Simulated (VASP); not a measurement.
Write the native input for VASP 6.6.1 that does the following.

```yaml
Task: single point
Functional: LDA
Potentials_or_basis: VASP PAW LDA potentials, release 64 (Si, O)
Cutoff: 520 eV
k_mesh: 6 × 6 × 4
Occupations: gaussian, width 0.02 eV
Spin: no spin polarisation
Dipole_correction: no
Further_INCAR_settings: ALGO = Normal; EDIFF = 1e-07; NBANDS = 44
```

The structure of SiO2 lies in POSCAR:

```
SiO2
1.0
    4.9405297394      0.0000000000      0.0000000000
    0.0000000000      4.9405297394      0.0000000000
    0.0000000000      0.0000000000      6.8596011744
Si O
4 8
Direct
    0.8048597409      0.8048597409      0.5000000000
    0.6951402591      0.3048597409      0.2500000000
    0.1951402591      0.1951402591      0.0000000000
    0.3048597409      0.6951402591      0.7500000000
    0.2628906942      0.3857667448      0.8162028582
    0.1142332552      0.7628906942      0.5662028582
    0.7371093058      0.6142332552      0.3162028582
    0.8857667448      0.2371093058      0.0662028582
    0.7628906942      0.1142332552      0.4337971418
    0.6142332552      0.7371093058      0.6837971418
    0.2371093058      0.8857667448      0.9337971418
    0.3857667448      0.2628906942      0.1837971418
```

One way to write it, as run:

INCAR

```
SYSTEM = SiO2
ALGO = Normal
EDIFF = 1E-7
ENCUT = 520
GGA = CA
ISIF = 2
ISMEAR = 0
LASPH = .True.
LCHARG = .False.
LREAL = .False.
LWAVE = .False.
NBANDS = 44
NELM = 100
PREC = Accurate
SIGMA = 0.02
```

KPOINTS

```
k-points
0
Gamma
  6 6 4
  0 0 0
```

Potentials or basis: VASP PAW LDA potentials, release 64 (Si, O).

Run with:

```bash
$ cat potpaw_LDA.64/Si/POTCAR potpaw_LDA.64/O/POTCAR > POTCAR
$ mpirun -np 1 vasp_std > vasp.out
```

It gave:

```yaml
Pressure: 0.6 GPa
Largest_force: 0.027 eV/Å
Band_gap_on_the_k_mesh: 5.56 eV
```

Wall time 3.2 min on 1 thread of Intel(R) Xeon(R) Platinum 8488C (Sapphire Rapids) (shared host), peak memory 0.3 GiB.
